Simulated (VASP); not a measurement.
## Pb: single point with LDA

Crystal: Pb.

```
Pb
1.0
     0.00000    3.54217    3.43900
     3.54217    0.00000    3.43900
     3.54217    3.54217    0.00000
Pb
2
Direct
  0.00000 0.00000 0.00000
  0.25000 0.25000 0.25000
```

This cell differs from its parent crystal: equal xx and yy strain of +3 %.

```yaml
Program: VASP 6.6.1
Task: single point
Functional: LDA
Potentials_or_basis: VASP PAW LDA potentials, release 64 (Pb_d)
Cutoff: 520 eV
k_mesh: 8 × 8 × 8
Occupations: fermi-dirac, width 0.05 eV
Spin: no spin polarisation
```

- Pressure: -2.3 GPa
- Band gap on the k mesh: zero (bands 14 and 15 overlap by 0.92 eV)

Stress tensor (GPa, compression positive):
```
-2.42  0.00  0.00
 0.00 -2.42  0.00
 0.00  0.00 -2.02
```

Levels at points of the mesh, in eV from the Fermi level:
| k point | band 10 | band 11 | band 12 | band 13 | band 14 | band 15 | band 16 | band 17 | band 18 | band 19 |
| --- | --- | --- | --- | --- | --- | --- | --- | --- | --- | --- |
| (0.00, 0.00, 0.00) | -16.61 | -10.85 | -4.30 | 0.29 | 0.29 | 0.46 | 2.23 | 2.36 | 2.36 | 3.97 |
| (0.50, 0.00, 0.00) | -16.55 | -9.61 | -7.08 | -1.03 | -0.80 | -0.63 | 3.36 | 3.44 | 5.36 | 6.69 |
| (0.50, 0.50, 0.00) | -16.55 | -8.36 | -8.36 | -1.94 | -1.94 | 0.73 | 0.73 | 6.78 | 6.78 | 7.79 |
| (0.50, 0.00, 0.50) | -16.53 | -8.42 | -8.42 | -1.80 | -1.80 | 0.85 | 0.85 | 6.70 | 6.70 | 7.72 |

It took 3.5 min on 1 thread of Intel Xeon 8259CL, on a shared host, peak memory 0.21 GiB.

Caveat: the cell differs from its parent crystal (equal xx and yy strain of +3 %); spin-orbit coupling is left out, which moves the levels of the heavy elements.
